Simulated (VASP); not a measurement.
SiGe:

```
Ge Si
1.0
     4.23455    0.00000    0.00000
    -2.11728    3.66723    0.00000
     0.00000    0.00000    5.51732
Ge Si
2 2
Cartesian
  0.0000 2.4448 1.3793
  2.1173 1.2224 4.1380
  2.1173 1.2224 1.3793
  0.0000 2.4448 4.1380
```

* Program: VASP 6.6.1
* Task: relaxation of cell and atoms
* Functional: r2SCAN
* Potentials or basis: VASP PAW PBE potentials, release 64 (Ge_d, Si)
* Cutoff: 600 eV
* k mesh: 6 × 6 × 4
* Occupations: fermi-dirac, width 0.02 eV
* Spin: no spin polarisation

At the start: pressure -2.0 GPa; volume 21.42 Å³/atom.

Question: How do energy, volume and symmetry change on relaxing?

Answer: Over 5 steps the energy falls by 5.2 meV/atom and the volume is 20.89 Å³/atom (-2.5 %); space group P6_3/mmc (No. 194, to 0.1 Å) before and after.

Step by step:
```csv
step,energy change (eV),largest force (eV/Å),pressure (GPa),volume (Å³)
1,0.0000,0.0000,-1.96,85.68
2,-0.0157,0.0000,1.14,82.46
3,-0.0209,0.0000,0.05,83.48
4,-0.0209,0.0000,0.01,83.53
5,-0.0209,0.0000,-0.02,83.57
```

Final structure:
```
Ge Si
1.0
     4.18131    0.00000    0.00000
    -2.09065    3.62112    0.00000
     0.00000    0.00000    5.51950
Ge Si
2 2
Direct
  0.33333 0.66667 0.25000
  0.66667 0.33333 0.75000
  0.66667 0.33333 0.25000
  0.33333 0.66667 0.75000
```

Caveat: the PAW data sets were made with another functional, which shifts forces and pressure a little.

Run time: the r2SCAN cell relaxation behind this (4 atoms in its input) took 5.7 min of wall time on one MPI rank of Intel Xeon 6975P-C (Granite Rapids). The command was `mpirun -np 1 vasp_std > vasp.out`. The host was shared with other jobs, which can slow a run.
